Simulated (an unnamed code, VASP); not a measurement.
**Two plane-wave programs on SiC12**

File INCAR:

```
ALGO = Fast ; DIPOL = 0.5 0.5 0.308
EDIFF = 1E-6 ; ENCUT = 520
GGA = PE ; IDIPOL = 3
ISIF = 2 ; ISMEAR = 0
ISPIN = 2 ; IVDW = 12
KPAR = 4 ; LASPH = True
LCHARG = False ; LDIPOL = True
LORBIT = 11 ; LREAL = False
LWAVE = False ; MAGMOM = 0 0 0 0 0 0 0 0 0 0 0 0 2
NBANDS = 42 ; NELM = 150
PREC = Accurate ; SIGMA = 0.05
```

Contents of KPOINTS:

```
k-points
0
Gamma
  6 8 1
```

Contents of POSCAR:

```
SiC12
1.0
    4.9311586499      0.0000000000      0.0000000000
   -1.2327896625      3.3947778379      0.0000000000
    0.0000000000      0.0000000000     22.3359273566
C Si
12 1
Direct
    0.2500000000      0.0000000000      0.1790836770
    0.7500000000      0.0000000000      0.1790836770
    0.0000000000      0.0000000000      0.2109204464
    0.5000000000      0.0000000000      0.2109204464
    0.0000000000      0.0000000000      0.2746309355
    0.5000000000      0.0000000000      0.2746309355
    0.2500000000      0.0000000000      0.3057016522
    0.7500000000      0.0000000000      0.3057016522
    0.2500000000      0.0000000000      0.3723849422
    0.7500000000      0.0000000000      0.3723849422
    0.0000000000      0.0000000000      0.4000696821
    0.5000000000      0.0000000000      0.4000696821
    0.1666666667      0.0000000000      0.5119969802
```

Input for the unnamed code:

```yaml
crystal:
  lattice:
    - [4.9311586499, 0.0, 0.0]
    - [-1.2327896625, 3.3947778379, 0.0]
    - [0.0, 0.0, 22.3359273566]
  atoms:
    - { symbol: C, position: [0.25, 0.0, 0.179083677] }
    - { symbol: C, position: [0.75, 0.0, 0.179083677] }
    - { symbol: C, position: [0.0, 0.0, 0.2109204464] }
    - { symbol: C, position: [0.5, 0.0, 0.2109204464] }
    - { symbol: C, position: [0.0, 0.0, 0.2746309355] }
    - { symbol: C, position: [0.5, 0.0, 0.2746309355] }
    - { symbol: C, position: [0.25, 0.0, 0.3057016522] }
    - { symbol: C, position: [0.75, 0.0, 0.3057016522] }
    - { symbol: C, position: [0.25, 0.0, 0.3723849422] }
    - { symbol: C, position: [0.75, 0.0, 0.3723849422] }
    - { symbol: C, position: [0.0, 0.0, 0.4000696821] }
    - { symbol: C, position: [0.5, 0.0, 0.4000696821] }
    - { symbol: Si, position: [0.1666666667, 0.0, 0.5119969802], spin: 2.0 }
basis:
  ecutwfc: 420
kpoints:
  mp_grid: { grid: [6, 8, 1] }
hamiltonian:
  xc: pbe
  pseudopotentials: { kind: paw, paw: { folder: soft_1 } }
  dispersion: d3bj
scf:
  occupations: { method: gaussian, width: 0.05 }
output:
  forces: true
  eigenvalues: true
  populations: true
magnetization:
  spin_polarized: true
efield:
  axis: 3
  dipole_correction: true
  ramp_width: 0.04
```

Alike in both runs: task single point; functional PBE; dispersion D3(BJ); k mesh 6 × 8 × 1; occupations gaussian, width 0.05 eV; collinear spin.

|  | VASP | unnamed code |
| --- | --- | --- |
| version | VASP 6.6.1 | unnamed code |
| potentials or method | VASP PAW PBE potentials, release 64 (C, Si) | scalar-relativistic, plane waves, PAW |
| plane-wave cutoff (eV) | 520 | 420 |
| valence electrons in the cell | 52 | 52 |

The unnamed code gave:

| Quantity | Value |
| --- | --- |
| gap on the k mesh at the Fermi level (eV) | none |
| rms of the force components (eV/Å) | 1.439 |
| net moment per atom (μB) | 0.00 |
| size of the moment on the site where the two differ most (μB) | 0.29 |

What did VASP give for the same quantities?

gap on the k mesh at the Fermi level (eV): none; rms of the force components (eV/Å): 1.418; net moment per atom (μB): 0.00; size of the moment on the site where the two differ most (μB): 0.00.

Site moments also hang on the region over which each program counts them. Atom by atom the forces differ by 0.047 eV/Å (rms over components). A gap of «none» marks a metal or a gap that the smearing closes. The unnamed code's warnings: seeded moment not kept.

Time and hardware:

- unnamed code: 68 s of wall time on 2 threads of an Intel Xeon Platinum 8488C (Sapphire Rapids), started by `dft run input.yaml --threads 2 --pin off --max-ram 6144MiB --backend cpu --events-out ev --progress --plain --runs-dir out`.

Each time is that of a single run on a host shared with other jobs, which can slow it. A run may also have computed things that aren't shown. The unnamed code was a development build.
